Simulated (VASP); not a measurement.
# Ga16N16O (a cell with a defect) in VASP: single point with PBE

Aim: the single point of Ga16N16O (a cell with a defect) with PBE.

Program: VASP 6.6.1. These are calculated values, not measurements. Logs are shortened: lines on timing, memory, paths and dates and some standing lists are left out, and cuts for length are marked.

### 1 The cell of the first run

The cell holds a defect, 33 atoms: a = 6.437 Å, b = 6.437 Å, c = 10.487 Å, α = 90.00°, β = 90.00°, γ = 120.00°.

### 2 Single point, PBE

INCAR reads:

```
SYSTEM = Ga16N16O
ALGO     = Normal         ! electronic algorithm
EDIFF    = 1E-6           ! SCF threshold, eV
ENCUT    = 520            ! plane-wave cutoff, eV
GGA      = PE             ! functional
ISIF     = 2              ! what is computed and relaxed
ISMEAR   = -1             ! smearing method
LASPH    = .TRUE.         ! aspherical terms in the spheres
LCHARG   = .FALSE.        ! write CHGCAR
LREAL    = Auto         
LWAVE    = .FALSE.        ! write WAVECAR
NBANDS   = 169            ! bands
NELM     = 60             ! most SCF steps
PREC     = Accurate       ! precision mode
SIGMA    = 0.01           ! smearing width, eV
```

KPOINTS reads:

```
Automatic mesh
0
Gamma
  2 2 2
  0.5 0.5 0.5
```

POSCAR reads:

```
Ga16N16O
1.0
    6.4372426900      0.0000000000      0.0000000000
   -3.2186213500      5.5748157000      0.0000000000
    0.0000000000      0.0000000000     10.4870679900
Ga N O
16 16 1
Direct
    0.3355286600      0.1828111700      0.2581661800
    0.1562662000      0.3393211000      0.4999754700
    0.3334211800      0.1757789700      0.7384370400
    0.1650813300      0.3321090600      0.9989740600
    0.3355609400      0.6658490700      0.2542502100
    0.1586637400      0.8393355600      0.4975333900
    0.3319763400      0.6652024800      0.7445183000
    0.1631182000      0.8357328300      0.9536964400
    0.8311921700      0.1684149700      0.2472002300
    0.6615853500      0.3347073900      0.5007045000
    0.8300232000      0.1672441500      0.7515513000
    0.6583869500      0.3331126000      0.9962627600
    0.8127834100      0.6570910400      0.2597682700
    0.6583966800      0.8402785400      0.5005480200
    0.8223894600      0.6629221800      0.7409597900
    0.6666747100      0.8331787100      0.9985296000
    0.3292954400      0.1784934200      0.4462118100
    0.1656568500      0.3420082200      0.1891482500
    0.3370231000      0.1825932800      0.9220772900
    0.1578086200      0.3348633500      0.6858931500
    0.3267748800      0.6706477100      0.4417790400
    0.1554187200      0.8273404000      0.2378647100
    0.3338930400      0.6651715100      0.9339585900
    0.1623621600      0.8345073500      0.6876095600
    0.8263851700      0.1699796200      0.4356353400
    0.6601367600      0.3332219200      0.1878131300
    0.8302173000      0.1677291500      0.9398086300
    0.6662265600      0.3313722300      0.6853867100
    0.8190542300      0.6670104400      0.4462692100
    0.6625994800      0.8331595400      0.1883717400
    0.8186968100      0.6596691100      0.9267229800
    0.6633761500      0.8384086500      0.6868334900
    0.1521756800     -0.0661203500      0.1143300900
```

Potentials or basis: VASP PAW PBE potentials, release 64 (Ga_d, N, O).

Launch:

```sh
cat potpaw_PBE.64/Ga_d/POTCAR potpaw_PBE.64/N/POTCAR potpaw_PBE.64/O/POTCAR > POTCAR
mpirun -np 1 vasp_std > vasp.out
```

OUTCAR:

```text
SYSTEM = Ga16N16O
   EDIFF = 1E-6
   ENCUT = 520
   GGA = PE
   ISIF = 2
   ISMEAR = -1
   LASPH = .TRUE.
   LREAL = Auto
   NELM = 60
   PREC = Accurate

 ion  position               nearest neighbor table
   1  0.336  0.183  0.258-  26 1.96  17 1.97  18 1.97  22 1.99  33 2.08
   2  0.156  0.339  0.500-  17 1.95  21 1.95  20 1.95  25 1.96
   3  0.333  0.176  0.738-  19 1.93  28 1.94  20 1.95  24 1.98
   4  0.165  0.332  0.999-  19 1.97  27 1.97  23 1.98  18 2.00
   5  0.336  0.666  0.254-  22 1.91  18 1.93  30 1.95  21 1.97
   6  0.159  0.839  0.498-  17 1.97  21 1.97  29 1.97  24 1.99
   7  0.332  0.665  0.745-  20 1.94  32 1.94  24 1.98  23 1.99   8 2.90
   8  0.163  0.836  0.954-  33 1.81  23 1.91  31 1.94  19 1.96   7 2.90
   9  0.831  0.168  0.247-  18 1.96  30 1.97  26 1.97  25 1.98
  10  0.662  0.335  0.501-  28 1.94  29 1.94  17 1.94  25 1.96
  11  0.830  0.167  0.752-  20 1.95  32 1.95  28 1.96  27 1.97
  12  0.658  0.333  0.996-  19 1.95  31 1.96  27 1.97  26 2.01
  13  0.813  0.657  0.260-  22 1.92  29 1.96  26 1.96  30 1.97
  14  0.658  0.840  0.501-  29 1.95  21 1.95  32 1.95  25 1.96
[... 16 lines left out ...]
  31  0.819  0.660  0.927-   8 1.94  15 1.95  12 1.96  16 1.97
  32  0.663  0.838  0.687-   7 1.94  15 1.95  14 1.95  11 1.95
  33  0.152  0.934  0.114-  22 1.47   8 1.81   1 2.08

  LATTYP: Found a hexagonal cell.
 ALAT       =     6.4372426900
 C/A-ratio  =     1.6291242221

  Lattice vectors:

 A1 = (   6.4372426900,   0.0000000000,   0.0000000000)
 A2 = (  -3.2186213500,   5.5748157000,   0.0000000000)
 A3 = (   0.0000000000,   0.0000000000,  10.4870679900)

Analysis of symmetry for initial positions (statically):
=====================================================================
 Subroutine PRICEL returns:
 Original cell was already a primitive cell.

 Routine SETGRP: Setting up the symmetry group for a
 hexagonal supercell.

 Subroutine GETGRP returns: Found  1 space group operations
 (whereof  1 operations were pure point group operations)
 out of a pool of 24 trial point group operations.

The static configuration has the point symmetry C_1 .

Analysis of symmetry for dynamics (positions and initial velocities):
=====================================================================
 Subroutine PRICEL returns:
 Original cell was already a primitive cell.

 Routine SETGRP: Setting up the symmetry group for a
 hexagonal supercell.

 Subroutine GETGRP returns: Found  1 space group operations
[... 154 lines left out ...]
   EDIFFG = 0.1E-04   stopping-criterion for IOM
   NSW    =      0    number of steps for IOM
   IBRION =     -1    ionic relax: 0-MD 1-quasi-New 2-CG
   NFREE  =      0    steps in history (QN), initial steepest desc. (CG)
   ISIF   =      2    stress and relaxation
   ISYM   =      2    0-nonsym 1-usesym 2-fastsym
   POTIM  = 0.5000    time-step for ionic-motion
   TEBEG  =    0.0;   TEEND  =   0.0 temperature during run
   PSTRESS=    0.0 pullay stress
   NELECT =     294.0000    total number of electrons
   NUPDOWN=      -1.0000    fix difference up-down
   EMIN   =  10.00;   EMAX   =-10.00  energy-range for DOS
   EFERMI =   0.00;   METHOD = LEGACY
   ISMEAR =    -1;   SIGMA  =   0.01  broadening in eV -4-tet -1-fermi 0-gaus
   EFERMI_NEDOS =   21; number of points for ismear=-14 and -15
   IALGO  =     38    algorithm
   IMIX   =      4    mixing-type and parameters
     AMIX     =   0.40;   BMIX     =  1.00
     AMIX_MAG =   1.60;   BMIX_MAG =  1.00
  volume/ion in A,a.u.               =      11.40        76.96
  Fermi-wavevector in a.u.,A,eV,Ry     =   1.507749  2.849233 30.930229  2.273308
  Thomas-Fermi vector in A             =   2.618294
   LORBIT       =      0    0 simple, 1 ext, 2 COOP (PROOUT), +10 PAW based schemes
   GGA     = PE    functional components
   LHFCALC =     F    Hartree Fock is set to
   AEXX    =    0.0000 exact exchange contribution
   IVDW    =     0    specifies the selected vdW correction
   LEPSILON=     F    determine dielectric tensor
   LRPA    =     F    only Hartree local field effects (RPA)
 non-spin polarized calculation
  energy-cutoff  :      520.00
  volume of cell :      376.34
 maximum number of plane-waves:     10144
   NGX = 23   NGY = 23   NGZ = 39

 number of electron     293.9999983 magnetization

 Free energy of the ion-electron system (eV)
  ---------------------------------------------------
  ext. energy  EPLUGINS =         0.00000000
  ---------------------------------------------------
  free energy    TOTEN  =      -197.76896668 eV

  energy without entropy =     -197.76896668  energy(sigma->0) =     -197.76896668

 E-fermi :   5.7198     XC(G=0): -11.6127

 val. band max:        5.4136862008   @ k =  -0.2500   0.5000   0.2500
 cond. band min:       8.1584726475   @ k =   0.0000  -0.2500   0.2500
 fundamental gap:      2.7447864467
 Fermi energy:         5.7198285687

 k-point     1 :       0.2500    0.2500    0.2500
  band No.  band energies     occupation
      1     -15.2270      2.00000
      2     -10.2749      2.00000
      3     -10.0523      2.00000
      4     -10.0097      2.00000
      5      -9.9667      2.00000
      6      -9.8711      2.00000
[... 1933 lines left out ...]
    158      10.5760      0.00000
    159      10.6223      0.00000
 [bands above 159 left out]

------------------------ aborting loop because EDIFF is reached ----------------------------------------

  FORCE on cell =-STRESS in cart. coord.  units (eV):
  Direction    XX          YY          ZZ          XY          YZ          ZX
  --------------------------------------------------------------------------------------
  -------------------------------------------------------------------------------------
  Total        6.1579619     10.0378351     20.1768228      0.1316071      0.5053483     -1.7390966
  in kB       26.2157988     42.7332730     85.8971753      0.5602805      2.1513788     -7.4037171
  external PRESSURE =      51.6154157 kB  Pullay stress =       0.0000000 kB

 VOLUME and BASIS-vectors are now :
 -----------------------------------------------------------------------------
  energy-cutoff  :      520.00
  volume of cell :      376.34
      direct lattice vectors                 reciprocal lattice vectors
     6.437242690  0.000000000  0.000000000     0.155346015  0.089689064  0.000000000
    -3.218621350  5.574815700  0.000000000     0.000000000  0.179378127  0.000000000
     0.000000000  0.000000000 10.487067990     0.000000000  0.000000000  0.095355537

 POSITION                                       TOTAL-FORCE (eV/Angst)
 -----------------------------------------------------------------------------------
      1.57148      1.01914      2.70741        -0.097757      0.135390     -0.006467
     -0.08622      1.89165      5.24328         0.057142     -0.022027      0.067062
      1.58055      0.97994      7.74404        -0.054913      0.035247      0.085117
     -0.00626      1.85145     10.47631         0.061121     -0.041785      0.064426
      0.01697      3.71199      2.66634        -0.028928     -0.027807      0.059817
     -1.68015      4.67914      5.21767         0.050236     -0.038461      0.035804
[... 25 lines left out ...]
      1.57179      4.67397      7.20287        -0.025883     -0.016222     -0.045478
     -2.02621      5.20621      1.19899         0.154023      0.284894      0.191268
 -----------------------------------------------------------------------------------
    total drift:                                0.010606      0.001264      0.003311

  FREE ENERGIE OF THE ION-ELECTRON SYSTEM (eV)
  ---------------------------------------------------
  free  energy   TOTEN  =      -197.7689666840 eV

  energy  without entropy=     -197.7689666840  energy(sigma->0) =     -197.76896668
```

OSZICAR:

```text
N       E                     dE             d eps       ncg     rms          rms(c)
DAV:   1     0.533215157134E+04    0.53322E+04   -0.11064E+05  4256   0.324E+03
DAV:   2     0.124054502856E+04   -0.40916E+04   -0.38961E+04  4056   0.962E+02
DAV:   3    -0.300988173886E+02   -0.12706E+04   -0.12060E+04  4888   0.329E+02
[... 13 lines left out ...]
DAV:  17    -0.197768961380E+03   -0.67632E-05   -0.11279E-04  5392   0.917E-02    0.845E-03
DAV:  18    -0.197768964199E+03   -0.28196E-05   -0.44761E-05  4944   0.695E-02    0.477E-03
DAV:  19    -0.197768965623E+03   -0.14235E-05   -0.19249E-05  4360   0.374E-02    0.313E-03
DAV:  20    -0.197768966457E+03   -0.83366E-06   -0.11132E-05  5024   0.184E-02    0.118E-03
DAV:  21    -0.197768966684E+03   -0.22731E-06   -0.24352E-06  2704   0.118E-02
   1 F= -.19776897E+03 E0= -.19776897E+03  d E =-.268123E-14
```

Run time: 40 min. Hardware: 1 thread of Intel Xeon Platinum 8259CL at 2.50GHz (Skylake/Cascade Lake), shared host; peak memory 0.74 GiB.

Results:

| Item | Value |
| --- | --- |
| Free energy | -197.7690 eV |
| Pressure | 5.2 GPa |
| Largest force | 0.376 eV/Å |
| Band gap on the k mesh | 2.74 eV |

Forces on the atoms (eV/Å):
```
Ga  -0.098  0.135 -0.006
Ga   0.057 -0.022  0.067
Ga  -0.055  0.035  0.085
Ga   0.061 -0.042  0.064
Ga  -0.029 -0.028  0.060
Ga   0.050 -0.038  0.036
Ga  -0.031  0.028  0.065
Ga   0.085 -0.050 -0.074
Ga  -0.036  0.073  0.062
Ga   0.048  0.003  0.064
Ga  -0.057  0.033  0.052
Ga   0.034 -0.041  0.046
Ga  -0.034 -0.001  0.102
Ga   0.056 -0.046  0.066
Ga  -0.053  0.033  0.027
Ga   0.048 -0.003  0.060
N   -0.020 -0.029 -0.080
N    0.011  0.003 -0.032
N   -0.032 -0.039 -0.139
N   -0.020  0.026 -0.082
N    0.003  0.037 -0.013
N   -0.152 -0.294 -0.050
N   -0.032 -0.011 -0.100
N   -0.015  0.006  0.004
N    0.011 -0.018 -0.094
N   -0.046 -0.019 -0.172
N   -0.001 -0.025 -0.013
N    0.029 -0.003 -0.074
N   -0.020  0.026 -0.026
N    0.053 -0.039 -0.086
N    0.057  0.040  0.036
N   -0.026 -0.016 -0.045
O    0.154  0.285  0.191
```

Caveat: the k points lie up to 0.56 Å⁻¹ apart.
